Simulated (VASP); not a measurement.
# SbAu2 (P6/mmm) in VASP: notebook

Runs on SbAu2. Level: PBE. Tasks: single point.

Program: VASP 6.6.1. These are calculated values, not measurements. Logs are shortened: lines on timing, memory, paths and dates and some standing lists are left out, and cuts for length are marked.

## (1) The cell of the first run

Symmetry: P6/mmm, No. 191, hexagonal system. The conventional cell has a = 4.018 Å, b = 4.018 Å, c = 4.339 Å, α = 90.00°, β = 90.00°, γ = 120.00°. Within 4.4 Å of Sb (site symmetry 6/mmm) lie 12 Au at 3.18 Å and 8 Sb at 4.02 to 4.34 Å. Au (site symmetry -6m2) has 3 Au at 2.32 Å and 6 Sb at 3.18 Å within 3.2 Å.

## (2) Single point, PBE

INCAR

```
SYSTEM = SbAu2
ALGO = Fast ; EDIFF = 1E-6
ENCUT = 520 ; GGA = PE
ISIF = 2 ; ISMEAR = 0
LASPH = .True. ; LCHARG = .False.
LREAL = .False. ; LWAVE = .False.
NBANDS = 20 ; NELM = 80
PREC = Accurate ; SIGMA = 0.1
```

KPOINTS

```
k-points
0
Gamma
  6 6 4
  0 0 0
```

POSCAR

```
SbAu2
1.0
    4.0181667951      0.0000000000      0.0000000000
   -2.0090833975      3.4798345212      0.0000000000
    0.0000000000      0.0000000000      4.3385521874
Sb Au
1 2
Direct
    0.0000000000      0.0000000000      0.0000000000
    0.3333333333      0.6666666667      0.5000000000
    0.6666666667      0.3333333333      0.5000000000
```

Potentials or basis: VASP PAW PBE potentials, release 64 (Sb, Au).

Launch:

```bash
cat potpaw_PBE.64/Sb/POTCAR potpaw_PBE.64/Au/POTCAR > POTCAR
mpirun -np 1 vasp_std > vasp.out
```

OUTCAR:

```text
SYSTEM = SbAu2
   EDIFF = 1E-6
   ENCUT = 520
   GGA = PE
   ISIF = 2
   ISMEAR = 0
   LASPH = .True.
   LREAL = .False.
   NELM = 80
   PREC = Accurate

 ion  position               nearest neighbor table
   1  0.000  0.000  0.000-   2 3.18   3 3.18   2 3.18   3 3.18   2 3.18   2 3.18   3 3.18   3 3.18
                             3 3.18   3 3.18   2 3.18   2 3.18
   2  0.333  0.667  0.500-   3 2.32   3 2.32   3 2.32   1 3.18   1 3.18   1 3.18   1 3.18   1 3.18
                             1 3.18
   3  0.667  0.333  0.500-   2 2.32   2 2.32   2 2.32   1 3.18   1 3.18   1 3.18   1 3.18   1 3.18
                             1 3.18

  LATTYP: Found a hexagonal cell.
 ALAT       =     4.0181667951
 C/A-ratio  =     1.0797342193

  Lattice vectors:

 A1 = (   4.0181667951,   0.0000000000,   0.0000000000)
 A2 = (  -2.0090833975,   3.4798345212,   0.0000000000)
 A3 = (   0.0000000000,   0.0000000000,   4.3385521874)

Analysis of symmetry for initial positions (statically):
=====================================================================
 Subroutine PRICEL returns:
 Original cell was already a primitive cell.

 Routine SETGRP: Setting up the symmetry group for a
 hexagonal supercell.

 Subroutine GETGRP returns: Found 24 space group operations
 (whereof 24 operations were pure point group operations)
 out of a pool of 24 trial point group operations.

The static configuration has the point symmetry D_6h.

Analysis of symmetry for dynamics (positions and initial velocities):
=====================================================================
 Subroutine PRICEL returns:
 Original cell was already a primitive cell.

 Routine SETGRP: Setting up the symmetry group for a
 hexagonal supercell.

 Subroutine GETGRP returns: Found 24 space group operations
 (whereof 24 operations were pure point group operations)
 out of a pool of 24 trial point group operations.

The dynamic configuration has the point symmetry D_6h.

 Subroutine INISYM returns: Found 24 space group operations
 (whereof 24 operations are pure point group operations),
 and found     1 'primitive' translations

----------------------------------------------------------------------------------------

                                     Primitive cell

[... 84 lines left out ...]
   LSORBIT =      F    spin-orbit coupling
   LASPH  =      T    aspherical Exc in radial PAW
   ENCUT  =  520.0 eV  38.22 Ry    6.18 a.u.   7.47  7.47  8.07*2*pi/ulx,y,z
   NELM   =     80;   NELMIN=  2; NELMDL= -5     # of ELM steps
   EDIFF  = 0.1E-05   stopping-criterion for ELM
   LREAL  =      F    real-space projection
   EDIFFG = 0.1E-04   stopping-criterion for IOM
   NSW    =      0    number of steps for IOM
   IBRION =     -1    ionic relax: 0-MD 1-quasi-New 2-CG
   NFREE  =      0    steps in history (QN), initial steepest desc. (CG)
   ISIF   =      2    stress and relaxation
   ISYM   =      2    0-nonsym 1-usesym 2-fastsym
   POTIM  = 0.5000    time-step for ionic-motion
   TEBEG  =    0.0;   TEEND  =   0.0 temperature during run
   PSTRESS=    0.0 pullay stress
   NELECT =      27.0000    total number of electrons
   NUPDOWN=      -1.0000    fix difference up-down
   EMIN   =  10.00;   EMAX   =-10.00  energy-range for DOS
   EFERMI =   0.00;   METHOD = LEGACY
   ISMEAR =     0;   SIGMA  =   0.10  broadening in eV -4-tet -1-fermi 0-gaus
   EFERMI_NEDOS =   21; number of points for ismear=-14 and -15
   IALGO  =     68    algorithm
   IMIX   =      4    mixing-type and parameters
     AMIX     =   0.40;   BMIX     =  1.00
     AMIX_MAG =   1.60;   BMIX_MAG =  1.00
  volume/ion in A,a.u.               =      20.22       136.46
  Fermi-wavevector in a.u.,A,eV,Ry     =   1.249930  2.362025 21.256716  1.562325
  Thomas-Fermi vector in A             =   2.383948
   LORBIT       =      0    0 simple, 1 ext, 2 COOP (PROOUT), +10 PAW based schemes
   GGA     = PE    functional components
   LHFCALC =     F    Hartree Fock is set to
   AEXX    =    0.0000 exact exchange contribution
   IVDW    =     0    specifies the selected vdW correction
   LEPSILON=     F    determine dielectric tensor
   LRPA    =     F    only Hartree local field effects (RPA)
 non-spin polarized calculation
 RMM-DIIS sequential band-by-band and
 Gauss-broadening in eV      SIGMA  =   0.10
  energy-cutoff  :      520.00
  volume of cell :       60.66
 maximum number of plane-waves:      1660
 NGX is ok and might be reduce to    30

 number of electron      26.9999994 magnetization

 Free energy of the ion-electron system (eV)
  ---------------------------------------------------
  ext. energy  EPLUGINS =         0.00000000
  ---------------------------------------------------
  free energy    TOTEN  =        -7.18573636 eV

  energy without entropy =       -7.17630587  energy(sigma->0) =       -7.18102112

 E-fermi :   9.5446     XC(G=0): -11.5188

 val. band max:        9.5120246180   @ k =   0.3333   0.1667   0.5000
 cond. band min:       9.5956818980   @ k =   0.1667   0.1667   0.2500
 fundamental gap:      0.0836572800
 Fermi energy:         9.5445767189

 k-point     1 :       0.0000    0.0000    0.0000
  band No.  band energies     occupation
      1      -2.5236      2.00000
      2       1.6474      2.00000
      3       3.2781      2.00000
      4       3.2781      2.00000
      5       3.5568      2.00000
      6       3.5568      2.00000
[... 472 lines left out ...]
     19      17.9833      0.00000
     20      20.1437      0.00000

------------------------ aborting loop because EDIFF is reached ----------------------------------------

  FORCE on cell =-STRESS in cart. coord.  units (eV):
  Direction    XX          YY          ZZ          XY          YZ          ZX
  --------------------------------------------------------------------------------------
  -------------------------------------------------------------------------------------
  Total       22.3120005     22.3120005      0.0758320      0.0000000     -0.0000000      0.0000000
  in kB      589.2745898    589.2745898      2.0027719      0.0000000     -0.0000000      0.0000000
  external PRESSURE =     393.5173171 kB  Pullay stress =       0.0000000 kB

 VOLUME and BASIS-vectors are now :
 -----------------------------------------------------------------------------
  energy-cutoff  :      520.00
  volume of cell :       60.66
      direct lattice vectors                 reciprocal lattice vectors
     4.018166795  0.000000000  0.000000000     0.248869709  0.143684993  0.000000000
    -2.009083397  3.479834521  0.000000000     0.000000000  0.287369987  0.000000000
     0.000000000  0.000000000  4.338552187     0.000000000  0.000000000  0.230491638

 POSITION                                       TOTAL-FORCE (eV/Angst)
 -----------------------------------------------------------------------------------
      0.00000      0.00000      0.00000        -0.000000      0.000000      0.000000
     -0.00000      2.31989      2.16928        -0.000000      0.000000      0.000000
      2.00908      1.15994      2.16928         0.000000     -0.000000      0.000000
 -----------------------------------------------------------------------------------
    total drift:                               -0.000000      0.000000      0.000000

  FREE ENERGIE OF THE ION-ELECTRON SYSTEM (eV)
  ---------------------------------------------------
  free  energy   TOTEN  =        -7.1857363649 eV

  energy  without entropy=       -7.1763058721  energy(sigma->0) =       -7.18102112
```

OSZICAR:

```text
N       E                     dE             d eps       ncg     rms          rms(c)
DAV:   1     0.152369716666E+03    0.15237E+03   -0.12141E+04   840   0.118E+03
DAV:   2    -0.347538166926E+01   -0.15585E+03   -0.15058E+03   948   0.255E+02
DAV:   3    -0.792853456393E+01   -0.44532E+01   -0.44046E+01   972   0.434E+01
DAV:   4    -0.796383802084E+01   -0.35303E-01   -0.35288E-01   884   0.417E+00
DAV:   5    -0.796425260677E+01   -0.41459E-03   -0.41458E-03   956   0.494E-01    0.217E+01
RMM:   6    -0.731391266974E+01    0.65034E+00   -0.23930E+00   843   0.979E+00    0.173E+01
RMM:   7    -0.720758308762E+01    0.10633E+00   -0.15777E-01   842   0.258E+00    0.836E+00
RMM:   8    -0.718776763611E+01    0.19815E-01   -0.27170E-02   853   0.112E+00    0.266E-01
RMM:   9    -0.718647157004E+01    0.12961E-02   -0.11357E-02   878   0.630E-01    0.230E-01
RMM:  10    -0.718575854371E+01    0.71303E-03   -0.20987E-03   893   0.328E-01    0.630E-02
RMM:  11    -0.718573728620E+01    0.21258E-04   -0.26174E-04   888   0.103E-01    0.468E-02
RMM:  12    -0.718573527740E+01    0.20088E-05   -0.45766E-05   895   0.452E-02    0.338E-02
RMM:  13    -0.718573631377E+01   -0.10364E-05   -0.12395E-05   881   0.239E-02    0.145E-02
RMM:  14    -0.718573636494E+01   -0.51178E-07   -0.21592E-06   648   0.949E-03
   1 F= -.71857364E+01 E0= -.71810211E+01  d E =-.943049E-02
```

stdout:

```text
POSCAR found type information on POSCAR SbAu
 POSCAR found :  2 types and       3 ions
 scaLAPACK will be used
 LDA part: xc-table for (Slater+PW92), standard interpolation
 POSCAR, INCAR and KPOINTS ok, starting setup
 FFT: planning ... GRIDC
 FFT: planning ... GRID_SOFT
 FFT: planning ... GRID
 WAVECAR not read
 entering main loop
```

Wall time 10 s (1 thread of AMD EPYC 9R45 (Zen 5), shared host); peak memory 0.14 GiB.

What came out:

```
Free energy            : -7.1857 eV
Pressure               : 39.4 GPa
Band gap on the k mesh : zero (an odd number of electrons rules out a gap without spin polarisation)
```

Levels at points of the mesh, in eV from the Fermi level:
| k point | band 11 | band 12 | band 13 | band 14 | band 15 | band 16 |
| --- | --- | --- | --- | --- | --- | --- |
| (0.00, 0.00, 0.00) | -3.47 | -2.79 | -2.10 | 1.47 | 1.47 | 5.10 |
| (0.50, 0.00, 0.00) | -2.50 | -1.53 | -1.26 | -0.73 | 1.16 | 3.35 |
| (0.00, 0.00, 0.50) | -3.89 | -3.19 | 1.93 | 1.93 | 3.29 | 4.08 |
| (0.50, 0.00, 0.50) | -2.83 | -2.50 | -2.30 | -0.69 | 1.18 | 2.47 |

Caveat: the k points lie up to 0.36 Å⁻¹ apart, too coarse for converged energies and pressures of a metal; spin-orbit coupling is left out, which moves the levels of the heavy elements.

## (3) Single point, PBE

This run uses another cell than the first one, of 22.11 Å³/atom.

INCAR

```
  PREC = Accurate
  ENCUT = 520
  EDIFF = 1E-6
  ISMEAR = 0
  SIGMA = 0.1
  LREAL = F
  LASPH = T
  NELM = 80
  ALGO = Normal
  ISIF = 2
  LWAVE = F
  LCHARG = F
  GGA = PE
  NBANDS = 20
```

KPOINTS

```
Automatic mesh
0
Gamma
  6 6 4
```

POSCAR

```
SbAu2
1.0
    4.6667468052      0.0000000000      0.0000000000
   -2.3333734026      4.0415212863      0.0000000000
    0.0000000000      0.0000000000      3.5160474056
Sb Au
1 2
Direct
    0.0000000000      0.0000000000      0.0000000000
    0.3333333333      0.6666666667      0.5000000000
    0.6666666667      0.3333333333      0.5000000000
```

Potentials or basis: VASP PAW PBE potentials, release 64 (Sb, Au).

Launch:

```bash
cat potpaw_PBE.64/Sb/POTCAR potpaw_PBE.64/Au/POTCAR > POTCAR
mpirun -np 1 vasp_std > vasp.out
```

It took 11 s on 1 thread of AMD EPYC 9R45 (Zen 5), shared host; peak memory 0.15 GiB.

The run converged. Its results:

- Free energy: -10.1799 eV
- Pressure: -0.3 GPa
- Band gap on the k mesh: zero (an odd number of electrons rules out a gap without spin polarisation)

Levels at points of the mesh, in eV from the Fermi level:
```
           k point  band 9  band 10  band 11  band 12  band 13  band 14  band 15  band 16  band 17  band 18
(0.00, 0.00, 0.00)   -3.54    -2.75    -2.75    -2.36     1.07     1.07     1.48     3.22     3.22     4.19
(0.50, 0.00, 0.00)   -3.06    -2.53    -2.51    -2.29    -1.96     0.03     3.22     5.30     7.17     7.91
(0.00, 0.00, 0.50)   -3.63    -3.63    -2.65    -2.17     1.70     1.70     1.78     2.59     5.90     5.90
(0.50, 0.00, 0.50)   -2.81    -2.45    -2.19    -2.09    -1.29    -1.03     1.81     2.42     3.11     3.14
```

Caveat: the k points lie up to 0.45 Å⁻¹ apart, too coarse for converged energies and pressures of a metal; spin-orbit coupling is left out, which moves the levels of the heavy elements.

The gap in the log of VASP goes by the Fermi energy; the results here count the filled bands.